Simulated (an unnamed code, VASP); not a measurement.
Two plane-wave programs on BiS

The input INCAR:

```
PREC = Accurate ; ENCUT = 500
EDIFF = 1E-7 ; ISMEAR = -1
SIGMA = 0.05 ; LREAL = F
LASPH = T ; NELM = 120
ALGO = Normal ; ISIF = 3
LWAVE = F ; LCHARG = F
GGA = RE ; IBRION = 2
NSW = 60 ; EDIFFG = -0.01
GGA_COMPAT = F ; NELMIN = 4
```

KPOINTS

```
regular mesh
0
Gamma
  7 7 7
```

The input POSCAR:

```
BiS
1.0
    4.0029443400      0.0000000000      0.0000000000
    0.0000000000      4.0029443400      0.0000000000
    0.0000000000      0.0000000000      4.0029443400
Bi S
1 1
Direct
    0.5000000000      0.5000000000      0.5000000000
    0.0000000000      0.0000000000      0.0000000000
```

input.yaml

```yaml
crystal:
  lattice:
    - [4.00294434, 0.0, 0.0]
    - [0.0, 4.00294434, 0.0]
    - [0.0, 0.0, 4.00294434]
  atoms:
    - { symbol: Bi, position: [0.5, 0.5, 0.5] }
    - { symbol: S, position: [0.0, 0.0, 0.0] }
hamiltonian:
  xc: revpbe
  pseudopotentials: { kind: paw }
kpoints:
  mp_grid: { grid: [7, 7, 7] }
scf:
  occupations: { method: fermi_dirac, width: 0.05 }
output:
  forces: true
  stress: true
  eigenvalues: true
relax:
  f_tol: 0.01
  max_steps: 40
  cell: { stress_tol: 0.05 }
```

Alike in both runs: task relaxation of cell and atoms; functional revPBE; k mesh 7 × 7 × 7; occupations fermi-dirac, width 0.05 eV; no spin polarisation.

|  | VASP | unnamed code |
| --- | --- | --- |
| version | VASP 6.6.1 | unnamed code |
| potentials or method | VASP PAW PBE potentials, release 64 (Bi_d, S) | unnamed-code PAW |
| plane-wave cutoff (eV) | 500 | 420 |
| valence electrons in the cell | 21 | 21 |

VASP gave:

- gap on the k mesh at the Fermi level, each at its own relaxed structure (eV): none
- relaxed volume (Å³/atom): 23.68
- relaxed cell length with the largest relative difference (Å): 3.618

Task: Estimate the unnamed code's values.

Result: gap on the k mesh at the Fermi level, each at its own relaxed structure (eV): none; relaxed volume (Å³/atom): 23.70; relaxed cell length with the largest relative difference (Å): 3.619.

VASP's potentials were made for PBE, not for revPBE. A gap of «none» marks a metal or a gap that the smearing closes.

Neither program's run includes spin-orbit coupling. Noted on VASP's run: the volume moved by over 15 %. Noted on the unnamed code's run: the volume moved by over 15 %; the plane-wave basis is chosen anew once the cell has moved, so the energies of steps on either side of that aren't comparable.

How long it took:

|  | VASP | unnamed code |
| --- | --- | --- |
| wall time | not given | 5.1 s |
| run on | 1 core | 2 threads |
| processor | AMD EPYC 7R13 | Arm Neoverse V1 |
| launch command | `mpirun -np 1 vasp_std > vasp.out` | `dft run input.yaml --threads 2 --pin off --max-ram 5632MiB --backend cpu --events-out ev --progress --plain --runs-dir out` |

Each time is that of a single run on a host shared with other jobs, which can slow it. The unnamed code's time covers its whole relaxation, of 6 steps. The unnamed code was a development build.
